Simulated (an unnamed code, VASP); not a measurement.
BN: VASP beside the unnamed code

POSCAR

```
BN
1.0
    3.6096275117      0.0000000000      0.0000000000
    0.0000000000     -3.6096275117      0.0000000000
    0.0000000000      0.0000000000     -3.6096275117
B N
4 4
Direct
    0.0000000000      0.0000000000      0.0000000000
    0.5000000000      0.5000000000      0.0000000000
    0.5000000000      0.0000000000      0.5000000000
    0.0000000000      0.5000000000      0.5000000000
    0.7500000000      0.7638518448      0.7500000000
    0.2500000000      0.2500000000      0.7500000000
    0.2500000000      0.7500000000      0.2500000000
    0.7500000000      0.2500000000      0.2500000000
```

File INCAR.step1:

```
SYSTEM = BN
PREC = Accurate
ENCUT = 1460
ISMEAR = 0
SIGMA = 0.05
LREAL = .False.
LASPH = .True.
NELM = 120
NBANDS = 26
GGA = PE
ALGO = Normal
EDIFF = 1E-5
LWAVE = .True.
LCHARG = .False.
GGA_COMPAT = .False.
```

The input INCAR.step2:

```
SYSTEM = BN
PREC = Accurate
ENCUT = 1460
EDIFF = 1E-6
ISMEAR = 0
SIGMA = 0.05
LREAL = .False.
LASPH = .True.
NELM = 120
ALGO = Normal
ISIF = 2
LWAVE = .False.
LCHARG = .False.
METAGGA = R2SCAN
LMIXTAU = .True.
NBANDS = 26
ISTART = 1
GGA_COMPAT = .False.
```

KPOINTS

```
regular mesh
0
Gamma
  6 6 6
  0 0 0
```

Input for the unnamed code:

```yaml
crystal:
  lattice:
    - [3.6096275117, 0.0, 0.0]
    - [0.0, -3.6096275117, 0.0]
    - [0.0, 0.0, -3.6096275117]
  atoms:
    - { symbol: B, position: [0.0, 0.0, 0.0] }
    - { symbol: B, position: [0.5, 0.5, 0.0] }
    - { symbol: B, position: [0.5, 0.0, 0.5] }
    - { symbol: B, position: [0.0, 0.5, 0.5] }
    - { symbol: "N", position: [0.75, 0.7638518448, 0.75] }
    - { symbol: "N", position: [0.25, 0.25, 0.75] }
    - { symbol: "N", position: [0.25, 0.75, 0.25] }
    - { symbol: "N", position: [0.75, 0.25, 0.25] }
basis:
  ecutwfc: 500
kpoints:
  mp_grid: { grid: [6, 6, 6] }
hamiltonian:
  xc: r2scan
scf:
  occupations: { method: gaussian, width: 0.05 }
output:
  forces: true
  stress: true
  eigenvalues: true
```

Alike in both runs: task single point; functional r2SCAN; k mesh 6 × 6 × 6; occupations gaussian, width 0.05 eV; no spin polarisation.

```csv
,VASP,unnamed code
version,VASP 6.6.1,unnamed code
potentials or method,"VASP PAW PBE potentials, release 64 (B_h, N_h)","scalar-relativistic, plane waves, PAW"
plane-wave cutoff (eV),1460,500
valence electrons in the cell,32,32
```

|  | VASP | unnamed code | unnamed code less VASP |
| --- | --- | --- | --- |
| gap on the k mesh at the Fermi level (eV) | 4.87 | 4.88 | +0.005 |
| least direct gap on the mesh (eV) | 4.87 | 4.88 | +0.005 |
| pressure (GPa) | -0.2 | 0.3 | +0.50 |
| traceless stress, the component that is largest in VASP (GPa) | -0.15 | -0.15 | -0.001 |
| rms of the force components (eV/Å) | 0.413 | 0.413 | -0.0002 |

VASP's potentials were made for PBE, not for r2SCAN. Atom by atom the forces differ by 0.001 eV/Å (rms over components).

Run times:

- unnamed code: 5.8 s of wall time on 1 thread of an Intel Xeon 6975P-C (Granite Rapids), started by `dft run input.yaml --threads 1 --pin off --max-ram 2560MiB --backend cpu --events-out ev --progress --plain --runs-dir out`.

Each run was timed once on a host shared with other jobs, which can slow it. A time includes anything else that the run computed. The unnamed code was a development build. These times show the scale of the cost.
